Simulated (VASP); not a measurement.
# Ga36As35HN in VASP: single point with PBE

Aim: the single point of Ga36As35HN with PBE.

All numbers are computed with VASP 6.6.1; they aren't measurements. Logs are shortened: lines on timing, memory, paths and dates and some standing lists are left out, and cuts for length are marked.

### 1 The cell of the first run

The cell holds a slab with vacuum, 73 atoms: a = 12.186 Å, b = 11.489 Å, c = 23.515 Å, α = 90.00°, β = 90.00°, γ = 90.00°.

### 2 Single point, PBE

INCAR

```
SYSTEM = Ga36As35HN
PREC = Accurate ; ENCUT = 520
EDIFF = 1E-6 ; ISMEAR = 0
SIGMA = 0.03 ; LREAL = Auto
LASPH = .True. ; NELM = 120
ALGO = Normal ; ISIF = 2
LWAVE = .False. ; LCHARG = .False.
LDIPOL = .True. ; IDIPOL = 3
DIPOL = 0.5 0.5 0.504 ; GGA = PE
NBANDS = 366 ; GGA_COMPAT = .False.
NELMDL = -8 ; LUSENCCL = .False.
```

KPOINTS

```
regular mesh
0
Gamma
  2 2 1
  0 0 0
```

POSCAR

```
Ga36As35HN
1.0
   12.1859247100      0.0000000000      0.0000000000
    0.0000000000     11.4890000000      0.0000000000
    0.0000000000      0.0000000000     23.5149372600
Ga N As H
36 1 35 1
Direct
    0.9228465516      0.9408672465      0.7299510052
    0.0027050975      0.5384740622      0.6981795601
    0.3321748070      0.0529021020      0.6901944486
    0.3347873974      0.5408943743      0.6983557009
    0.6554476361      0.0393755379      0.6989857500
    0.6671442924      0.5417310755      0.6980500243
    0.1754434035      0.2473954776      0.6342074135
    0.1623203087      0.7513032013      0.6343034706
    0.5031185588      0.2556072244      0.6340029884
    0.4981421785      0.7518539975      0.6341647461
    0.8357057703      0.2412863711      0.6373861445
    0.8367106975      0.7519548924      0.6303296408
    0.0007227315      0.0039486018      0.5444366089
    0.0014290993      0.4971267887      0.5463497367
    0.3317243670      0.0016502535      0.5437064027
    0.3331106565      0.5034685832      0.5435358664
    0.6654518889      0.0028928450      0.5443926983
    0.6667279651      0.5015036144      0.5444459147
    0.1664262244      0.2544869540      0.4579171094
    0.1660064150      0.7536128053      0.4591516780
    0.4996395437      0.2538964011      0.4591035708
    0.5004726667      0.7538142803      0.4590760883
    0.8330939000      0.2536340969      0.4595108973
    0.8344585566      0.7539040113      0.4587572804
    0.0000000000      0.0000000000      0.3704448500
    0.0000000000      0.5000000000      0.3704448500
    0.3333333300      0.0000000000      0.3704448500
    0.3333333300      0.5000000000      0.3704448500
    0.6666666700      0.0000000000      0.3704448500
    0.6666666700      0.5000000000      0.3704448500
    0.1666666700      0.2500000000      0.3032115300
    0.1666666700      0.7500000000      0.3032115300
    0.5000000000      0.2500000000      0.3032115300
    0.5000000000      0.7500000000      0.3032115300
    0.8333333300      0.2500000000      0.3032115300
    0.8333333300      0.7500000000      0.3032115300
    0.1967896955      0.1300677555      0.6909232393
    0.1675825260      0.6446517824      0.7273516515
    0.4933424602      0.1495723696      0.7269855300
    0.5007019621      0.6458926391      0.7274476883
    0.8217941016      0.1373652698      0.7303908930
    0.8363644087      0.6489861868      0.7245020894
    0.3360596294      0.3792705633      0.6304005067
    0.3307623850      0.8763110563      0.6307443063
    0.6721686059      0.3764532247      0.6314132947
    0.6653639763      0.8762946709      0.6307885614
    0.0033233003      0.3687663231      0.6341153919
    0.0004108210      0.8823223786      0.6317694077
    0.1667602210      0.1300355262      0.5431469592
    0.1657924312      0.6275503114      0.5455061373
    0.4989678370      0.1290724089      0.5455032187
    0.5001417315      0.6281972276      0.5452908769
    0.8329505412      0.1274282511      0.5456395824
    0.8344292456      0.6251118069      0.5439852110
    0.3331777752      0.3787080429      0.4575878341
    0.3334288220      0.8777325925      0.4576905119
    0.6663426394      0.3781875098      0.4579135092
    0.6671366500      0.8782967781      0.4581240264
   -0.0002918240      0.3783421091      0.4581225151
    0.0002893941      0.8789387579      0.4581113293
    0.1666666700      0.1250000000      0.3704448500
    0.1666666700      0.6250000000      0.3704448500
    0.5000000000      0.1250000000      0.3704448500
    0.5000000000      0.6250000000      0.3704448500
    0.8333333300      0.1250000000      0.3704448500
    0.8333333300      0.6250000000      0.3704448500
    0.3333333300      0.3750000000      0.2764200400
    0.3333333300      0.8750000000      0.2764200400
    0.6666666700      0.3750000000      0.2764200400
    0.6666666700      0.8750000000      0.2764200400
    0.0000000000      0.3750000000      0.2764200400
    0.0000000000      0.8750000000      0.2764200400
    0.1367542913      0.0687145199      0.6836866858
```

Potentials or basis: VASP PAW PBE potentials, release 64 (Ga_d, N, As, H).

On the command line:

```console
> cat potpaw_PBE.64/Ga_d/POTCAR potpaw_PBE.64/N/POTCAR potpaw_PBE.64/As/POTCAR potpaw_PBE.64/H/POTCAR > POTCAR
> mpirun -np 1 vasp_std > vasp.out
```

OUTCAR:

```text
SYSTEM = Ga36As35HN
   PREC = Accurate
   ENCUT = 520
   EDIFF = 1E-6
   ISMEAR = 0
   LREAL = Auto
   LASPH = .True.
   NELM = 120
   ISIF = 2
   GGA = PE
   NELMDL = -8

 ion  position               nearest neighbor table
   1  0.923  0.941  0.730-  41 2.57  48 2.58
   2  0.003  0.538  0.698-  38 2.45  47 2.46  42 2.47
   3  0.332  0.053  0.690-  37 1.87  39 2.42  44 2.46
   4  0.335  0.541  0.698-  43 2.45  40 2.45  38 2.46
   5  0.655  0.039  0.699-  41 2.43  39 2.44  46 2.47
   6  0.667  0.542  0.698-  40 2.45  45 2.46  42 2.48
   7  0.175  0.247  0.634-  37 1.91  43 2.48  47 2.52  49 2.53
   8  0.162  0.751  0.634-  48 2.48  44 2.51  38 2.51  50 2.53
   9  0.503  0.256  0.634-  43 2.48  45 2.48  39 2.51  51 2.54
  10  0.498  0.752  0.634-  46 2.49  44 2.49  40 2.51  52 2.53
  11  0.836  0.241  0.637-  41 2.50  47 2.51  53 2.52  45 2.53
  12  0.837  0.752  0.630-  48 2.49  54 2.50  42 2.51  46 2.53
[... 52 lines left out ...]
  65  0.833  0.125  0.370-  35 2.14  29 2.49  25 2.49  23 2.56
  66  0.833  0.625  0.370-  36 2.14  30 2.49  26 2.49  24 2.55
  67  0.333  0.375  0.276-  31 2.57  33 2.57  28 2.64
  68  0.333  0.875  0.276-  32 2.57  34 2.57  27 2.64
  69  0.667  0.375  0.276-  35 2.57  33 2.57  30 2.64
  70  0.667  0.875  0.276-  36 2.57  34 2.57  29 2.64
  71  0.000  0.375  0.276-  31 2.57  35 2.57  26 2.64
  72  0.000  0.875  0.276-  32 2.57  36 2.57  25 2.64
  73  0.137  0.069  0.684-  37 1.03

  LATTYP: Found a simple orthorhombic cell.
 ALAT       =    11.4890000000
 B/A-ratio  =     1.0606601715
 C/A-ratio  =     2.0467348995

  Lattice vectors:

 A1 = (   0.0000000000, -11.4890000000,   0.0000000000)
 A2 = (  12.1859247100,   0.0000000000,   0.0000000000)
 A3 = (   0.0000000000,   0.0000000000,  23.5149372600)

Analysis of symmetry for initial positions (statically):
=====================================================================
 Subroutine PRICEL returns:
 Original cell was already a primitive cell.

 Routine SETGRP: Setting up the symmetry group for a
 simple orthorhombic supercell.

 Subroutine GETGRP returns: Found  1 space group operations
 (whereof  1 operations were pure point group operations)
 out of a pool of  8 trial point group operations.

The static configuration has the point symmetry C_1 .

Analysis of symmetry for dynamics (positions and initial velocities):
=====================================================================
 Subroutine PRICEL returns:
 Original cell was already a primitive cell.

 Routine SETGRP: Setting up the symmetry group for a
 simple orthorhombic supercell.

 Subroutine GETGRP returns: Found  1 space group operations
 (whereof  1 operations were pure point group operations)
 out of a pool of  8 trial point group operations.

The dynamic configuration has the point symmetry C_1 .

 Subroutine INISYM returns: Found  1 space group operations
 (whereof  1 operations are pure point group operations),
 and found     1 'primitive' translations

----------------------------------------------------------------------------------------

                                     Primitive cell

  volume of cell :    3292.1874

  direct lattice vectors                    reciprocal lattice vectors
    12.185924710  0.000000000  0.000000000     0.082061889  0.000000000  0.000000000
     0.000000000 11.489000000  0.000000000     0.000000000  0.087039777  0.000000000
     0.000000000  0.000000000 23.514937260     0.000000000  0.000000000  0.042526161

  length of vectors
    12.185924710 11.489000000 23.514937260     0.082061889  0.087039777  0.042526161
[... 171 lines left out ...]
     0.000000000  0.000000000  0.000000000

 Subroutine IBZKPT returns following result:
 ===========================================

 Found      4 irreducible k-points:

 Following reciprocal coordinates:
            Coordinates               Weight
  0.000000  0.000000  0.000000      1.000000
  0.500000  0.000000  0.000000      1.000000
  0.000000  0.500000  0.000000      1.000000
  0.500000  0.500000  0.000000      1.000000
   k-points           NKPTS =      4   k-points in BZ     NKDIM =      4   number of bands    NBANDS=    366
   number of dos      NEDOS =    301   number of ions     NIONS =     73
   total plane-waves  NPLWV = ******
   dimension x,y,z NGX =    96 NGY =   90 NGZ =  180
   dimension x,y,z NGXF=   192 NGYF=  180 NGZF=  360
   ions per type =              36   1  35   1
   NGX,Y,Z   is equivalent  to a cutoff of  13.10, 13.02, 12.73 a.u.
   NGXF,Y,Z  is equivalent  to a cutoff of  26.19, 26.05, 25.45 a.u.
 SYSTEM =  Ga36As35HN
   PREC   = accura    normal or accurate (medium, high low for compatibility)
   ISTART =      0    job   : 0-new  1-cont  2-samecut
   ICHARG =      2    charge: 1-file 2-atom 10-const
   ISPIN  =      1    spin polarized calculation?
   LNONCOLLINEAR =      F non collinear calculations
   LSORBIT =      F    spin-orbit coupling
   LASPH  =      T    aspherical Exc in radial PAW
   ENCUT  =  520.0 eV  38.22 Ry    6.18 a.u.  22.66 21.36 43.72*2*pi/ulx,y,z
   NELM   =    120;   NELMIN=  2; NELMDL= -8     # of ELM steps
   EDIFF  = 0.1E-05   stopping-criterion for ELM
   LREAL  =      T    real-space projection
   EDIFFG = 0.1E-04   stopping-criterion for IOM
   NSW    =      0    number of steps for IOM
   IBRION =     -1    ionic relax: 0-MD 1-quasi-New 2-CG
   NFREE  =      0    steps in history (QN), initial steepest desc. (CG)
   ISIF   =      2    stress and relaxation
   ISYM   =      2    0-nonsym 1-usesym 2-fastsym
   POTIM  = 0.5000    time-step for ionic-motion
   TEBEG  =    0.0;   TEEND  =   0.0 temperature during run
   PSTRESS=    0.0 pullay stress
   NELECT =     649.0000    total number of electrons
   NUPDOWN=      -1.0000    fix difference up-down
   EMIN   =  10.00;   EMAX   =-10.00  energy-range for DOS
   EFERMI =   0.00;   METHOD = LEGACY
   ISMEAR =     0;   SIGMA  =   0.03  broadening in eV -4-tet -1-fermi 0-gaus
   EFERMI_NEDOS =   21; number of points for ismear=-14 and -15
   IALGO  =     38    algorithm
   IMIX   =      4    mixing-type and parameters
     AMIX     =   0.40;   BMIX     =  1.00
     AMIX_MAG =   1.60;   BMIX_MAG =  1.00
  volume/ion in A,a.u.               =      45.10       304.34
  Fermi-wavevector in a.u.,A,eV,Ry     =   0.952785  1.800502 12.351357  0.907799
  Thomas-Fermi vector in A             =   2.081380
   LORBIT       =      0    0 simple, 1 ext, 2 COOP (PROOUT), +10 PAW based schemes
   GGA     = PE    functional components
   LHFCALC =     F    Hartree Fock is set to
   AEXX    =    0.0000 exact exchange contribution
   IVDW    =     0    specifies the selected vdW correction
   LEPSILON=     F    determine dielectric tensor
   LRPA    =     F    only Hartree local field effects (RPA)
 non-spin polarized calculation
 Gauss-broadening in eV      SIGMA  =   0.03
  energy-cutoff  :      520.00
  volume of cell :     3292.19
 maximum number of plane-waves:     88669
 NGX is ok and might be reduce to    96
   NGX = 45   NGY = 43   NGZ = 87

 dipolmoment           0.000000      0.000000      0.013641 electrons x Angstroem

 number of electron     649.0000158 magnetization

 dipolmoment           0.000000      0.000000     -0.267010 electrons x Angstroem

 Free energy of the ion-electron system (eV)
  ---------------------------------------------------
  ext. energy  EPLUGINS =         0.00000000
  ---------------------------------------------------
  free energy    TOTEN  =      -289.26164418 eV

  energy without entropy =     -289.24971778  energy(sigma->0) =     -289.25568098

 E-fermi :  -0.4479     XC(G=0):  -5.4424

 val. band max:       -0.4504983653   @ k =   0.5000   0.5000   0.0000
 cond. band min:      -0.4458338107   @ k =   0.0000   0.0000   0.0000
 fundamental gap:      0.0046645547
 Fermi energy:        -0.4479028564

 k-point     1 :       0.0000    0.0000    0.0000
  band No.  band energies     occupation
      1     -16.6213      2.00000
      2     -15.6533      2.00000
      3     -15.6531      2.00000
      4     -15.6519      2.00000
      5     -15.6510      2.00000
      6     -15.6465      2.00000
[... 1345 lines left out ...]
    335       1.1687      0.00000
    336       1.1994      0.00000
 [bands above 336 left out]

------------------------ aborting loop because EDIFF is reached ----------------------------------------

 vacuum level on the upper side and lower side of the slab       (xc-potential included)        -0.267         0.053

  FORCE on cell =-STRESS in cart. coord.  units (eV):
  Direction    XX          YY          ZZ          XY          YZ          ZX
  --------------------------------------------------------------------------------------
  -------------------------------------------------------------------------------------
  Total      -14.8048010      7.9902871     21.1969217      0.9888524    -31.1018228      0.0053702
  in kB       -7.2049109      3.8885566     10.3157031      0.4812353    -15.1360266      0.0026135
  external PRESSURE =       2.3331163 kB  Pullay stress =       0.0000000 kB

 VOLUME and BASIS-vectors are now :
 -----------------------------------------------------------------------------
  energy-cutoff  :      520.00
  volume of cell :     3292.19
      direct lattice vectors                 reciprocal lattice vectors
    12.185924710  0.000000000  0.000000000     0.082061889  0.000000000  0.000000000
     0.000000000 11.489000000  0.000000000     0.000000000  0.087039777  0.000000000
     0.000000000  0.000000000 23.514937260     0.000000000  0.000000000  0.042526161

 POSITION                                       TOTAL-FORCE (eV/Angst)
 -----------------------------------------------------------------------------------
     11.24574     10.80962     17.16475         0.003790     -0.008617      0.012976
      0.03296      6.18653     16.41765        -0.000865     -0.005561     -0.003054
      4.04786      0.60779     16.22988        -0.015951      0.002159      0.009954
      4.07969      6.21434     16.42179         0.001127     -0.004059     -0.003950
      7.98724      0.45239     16.43661         0.007308     -0.006178     -0.001777
      8.12977      6.22395     16.41460        -0.002765     -0.005261     -0.002330
[... 65 lines left out ...]
      0.00000     10.05288      6.50000        -0.003075     -0.447418      0.444302
      1.66648      0.78946     16.07685        -0.012608     -0.007107      0.004278
 -----------------------------------------------------------------------------------
    total drift:                               -0.017291     -0.020325      0.017353

  FREE ENERGIE OF THE ION-ELECTRON SYSTEM (eV)
  ---------------------------------------------------
  free  energy   TOTEN  =      -289.2616441820 eV

  energy  without entropy=     -289.2497177843  energy(sigma->0) =     -289.25568098

 vacuum level on the upper side and lower side of the slab         4.103         4.432
```

Wall time 11 min (1 × NVIDIA H100 80GB with 1 thread of Intel Xeon Platinum 8481C at 2.70GHz (Sapphire Rapids), shared host); peak memory 4.7 GiB.

Results:

| Item | Value |
| --- | --- |
| Free energy | -289.2616 eV |
| Largest force | 4.779 eV/Å |
| Band gap on the k mesh | zero (an odd number of electrons rules out a gap without spin polarisation) |

Forces on the atoms (eV/Å):
```
Ga   0.004 -0.009  0.013
Ga  -0.001 -0.006 -0.003
Ga  -0.016  0.002  0.010
Ga   0.001 -0.004 -0.004
Ga   0.007 -0.006 -0.002
Ga  -0.003 -0.005 -0.002
Ga  -0.001  0.003  0.005
Ga  -0.002 -0.002 -0.007
Ga   0.004  0.006 -0.007
Ga   0.002 -0.003 -0.007
Ga  -0.003 -0.001 -0.004
Ga  -0.005 -0.002 -0.006
Ga  -0.003 -0.001 -0.001
Ga  -0.001  0.001  0.001
Ga   0.002  0.000 -0.003
Ga   0.003  0.004 -0.001
Ga   0.002  0.000 -0.002
Ga  -0.002  0.002  0.002
Ga   0.000  0.003 -0.003
Ga   0.001  0.003  0.000
Ga   0.001  0.003  0.000
Ga   0.000  0.002  0.003
Ga   0.000  0.000  0.001
Ga  -0.002  0.004  0.000
Ga   0.004 -0.775 -0.602
Ga  -0.012 -0.754 -0.592
Ga  -0.004 -0.783 -0.609
Ga   0.011 -0.749 -0.637
Ga   0.010 -0.783 -0.596
Ga  -0.005 -0.767 -0.606
Ga   0.010  3.889 -2.730
Ga   0.006  3.919 -2.735
Ga  -0.002  3.922 -2.731
Ga   0.004  3.917 -2.725
Ga  -0.003  3.919 -2.731
Ga  -0.003  3.912 -2.733
N    0.012 -0.005 -0.005
As  -0.004  0.011  0.030
As  -0.003  0.008  0.028
As  -0.005  0.008  0.029
As   0.008  0.014  0.032
As  -0.006  0.019  0.030
As  -0.008 -0.012  0.002
As   0.003 -0.006  0.005
As   0.011 -0.011 -0.006
As  -0.005 -0.007  0.008
As  -0.003 -0.009  0.003
As   0.011  0.003  0.003
As   0.000  0.010  0.002
As   0.001  0.001  0.001
As   0.000  0.000  0.009
As  -0.003  0.000  0.001
As  -0.002  0.004 -0.002
As   0.000 -0.014 -0.005
As   0.002 -0.006 -0.010
As   0.001 -0.001 -0.012
As   0.004 -0.003 -0.004
As   0.000 -0.001 -0.005
As   0.000 -0.003 -0.003
As   0.003  0.000 -0.002
As   0.001 -2.712  2.777
As  -0.005 -2.711  2.892
As  -0.004 -2.712  2.903
As   0.005 -2.702  2.885
As  -0.003 -2.696  2.924
As   0.003 -2.706  2.854
As   0.003 -0.432  0.444
As  -0.002 -0.437  0.433
As   0.002 -0.439  0.448
As  -0.002 -0.432  0.442
As  -0.004 -0.428  0.466
As  -0.003 -0.447  0.444
H   -0.013 -0.007  0.004
```
